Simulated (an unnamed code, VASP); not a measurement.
**As: VASP beside the unnamed code**

```xyz
2
Lattice="1.8906 1.0915 3.3671 -1.8906 1.0915 3.3671 0.0000 -2.1830 3.3671" Properties=species:S:1:pos:R:3 pbc="T T T"
As    0.0000    0.0000    2.3253
As    0.0000    0.0000    7.7760
```

Alike in both runs: functional PBEsol; k mesh 14 × 14 × 14; occupations gaussian, width 0.05 eV; no spin polarisation.

The unnamed code relaxed the structure, and its values are those at the end. VASP's run is a single point on that final structure, the one shown.

|  | VASP | unnamed code |
| --- | --- | --- |
| version | VASP 6.6.1 | unnamed code |
| potentials or method | VASP PAW PBE potentials, release 64 (As_d) | scalar-relativistic, plane waves, PAW |
| plane-wave cutoff (eV) | 510 | 420 |
| valence electrons in the cell | 30 | 30 |

|  | VASP | unnamed code | unnamed code less VASP |
| --- | --- | --- | --- |
| pressure (GPa) | 0.3 | 0.0 | -0.29 |
| rms of the force components (eV/Å) | 0.004 | 0.000 | -0.0041 |

VASP's potentials were made for PBE, not for PBEsol.
